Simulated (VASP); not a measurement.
Input of a VASP 6.6.1 run:

File INCAR:

```
SYSTEM = SnO3
PREC = Accurate ; ENCUT = 520
EDIFF = 1E-6 ; ISMEAR = 0
SIGMA = 0.1 ; LREAL = .False.
LASPH = .True. ; NELM = 80
ALGO = Normal ; ISIF = 2
LWAVE = .False. ; LCHARG = .False.
GGA = PE ; NBANDS = 42
```

The input KPOINTS:

```
regular mesh
0
Gamma
  10 10 10
  0 0 0
```

File POSCAR:

```
SnO3
1.0
    4.2190560526      0.0000000000      0.0000000000
    0.0000000000      4.2190560526      0.0000000000
    0.0000000000      0.0000000000      4.2190560526
Sn O
2 6
Direct
    0.5000000000      0.5000000000      0.5000000000
    0.0000000000      0.0000000000      0.0000000000
    0.5000000000      0.2500000000      0.0000000000
    0.5000000000      0.7500000000      0.0000000000
    0.2500000000      0.0000000000      0.5000000000
    0.7500000000      0.0000000000      0.5000000000
    0.0000000000      0.5000000000      0.2500000000
    0.0000000000      0.5000000000      0.7500000000
```

Potentials or basis: VASP PAW PBE potentials, release 64 (Sn_d, O).

Command:

```console
$ cat potpaw_PBE.64/Sn_d/POTCAR potpaw_PBE.64/O/POTCAR > POTCAR
$ mpirun -np 1 vasp_std > vasp.out
```

Problem. What does it give for the band gap on the k mesh?

Solution. Zero (bands 32 and 33 overlap by 1.72 eV).

Problem. Predict the pressure.

Solution. 0.1 GPa.

Caveat: spin-orbit coupling is left out, which moves the levels of the heavy elements.

Time and hardware: the PBE single point behind this (8 atoms in its input) needed 1.9 min on one MPI rank of AMD EPYC 7R13 (Zen 3). The host was shared with other jobs, which can slow a run.
